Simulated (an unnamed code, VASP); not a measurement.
**One calculation of CuCl, two programs**

INCAR

```
SYSTEM = CuCl
PREC = Accurate
ENCUT = 600
EDIFF = 1E-6
ISMEAR = 0
SIGMA = 0.1
LREAL = .FALSE.
LASPH = .TRUE.
NELM = 120
ALGO = Normal
ISIF = 2
LWAVE = .FALSE.
LCHARG = .FALSE.
GGA = PE
NBANDS = 16
GGA_COMPAT = .FALSE.
```

KPOINTS

```
Automatic mesh
0
G
  3 3 3
  0 0 0
```

The input POSCAR:

```
CuCl
1.0
    1.9052976451      1.1000241083      3.0543332198
   -1.9052976451      1.1000241083      3.0543332198
    0.0000000000     -2.2000482165      3.0543332198
Cu Cl
1 1
Direct
    0.0113060300      0.0113060300      0.0113060300
    0.7556926400      0.7556926400      0.7556926400
```

Input for the unnamed code:

```yaml
crystal:
  lattice:
    - [1.9052976451, 1.1000241083, 3.0543332198]
    - [-1.9052976451, 1.1000241083, 3.0543332198]
    - [0.0, -2.2000482165, 3.0543332198]
  atoms:
    - { symbol: Cu, position: [0.01130603, 0.01130603, 0.01130603] }
    - { symbol: Cl, position: [0.75569264, 0.75569264, 0.75569264] }
basis:
  ecutwfc: 420
kpoints:
  mp_grid: { grid: [3, 3, 3] }
hamiltonian:
  xc: pbe
scf:
  occupations: { method: gaussian, width: 0.1 }
output:
  forces: true
  stress: true
  eigenvalues: true
```

Alike in both runs: task single point; functional PBE; k mesh 3 × 3 × 3; occupations gaussian, width 0.1 eV; no spin polarisation.

|  | VASP | unnamed code |
| --- | --- | --- |
| version | VASP 6.6.1 | unnamed code |
| potentials or method | VASP PAW PBE potentials, release 64 (Cu, Cl), cutoff 600 eV | scalar-relativistic, plane waves, PAW |
| valence electrons in the cell | 18 | 26 |

```csv
,VASP,unnamed code,unnamed code less VASP
gap on the k mesh at the Fermi level (eV),0.58,0.58,-0.006
least direct gap on the mesh (eV),0.58,0.58,-0.006
pressure (GPa),2.9,2.7,-0.18
"traceless stress, the component that is largest in VASP (GPa)",0.23,0.24,+0.014
rms of the force components (eV/Å),0.007,0.006,-0.0003
```

Atom by atom the forces differ by 0.000 eV/Å (rms over components). The functional is the same, so the differences come from potentials, cutoffs and numerics. VASP's potentials hold 18 valence electrons a cell and the unnamed code's 26, so a difference there can come from the potentials and not from the codes.

The k mesh is coarse, so the values compare programs but aren't converged.

Cost of the runs:

|  | unnamed code | VASP |
| --- | --- | --- |
| wall time | 2.6 s | not given |
| run on | 1 thread | 1 core |
| processor | not recorded | Intel Xeon 8259CL |
| launch command | `dft run input.yaml --threads 1 --pin off --max-ram 1331MiB --backend cpu --events-out ev --progress --plain --runs-dir out` | `mpirun -np 1 vasp_std > vasp.out` |

Each run was timed once on a shared host, so it is rough. A time includes anything else that the run computed. The unnamed code was a development build. These times show the scale of the cost.
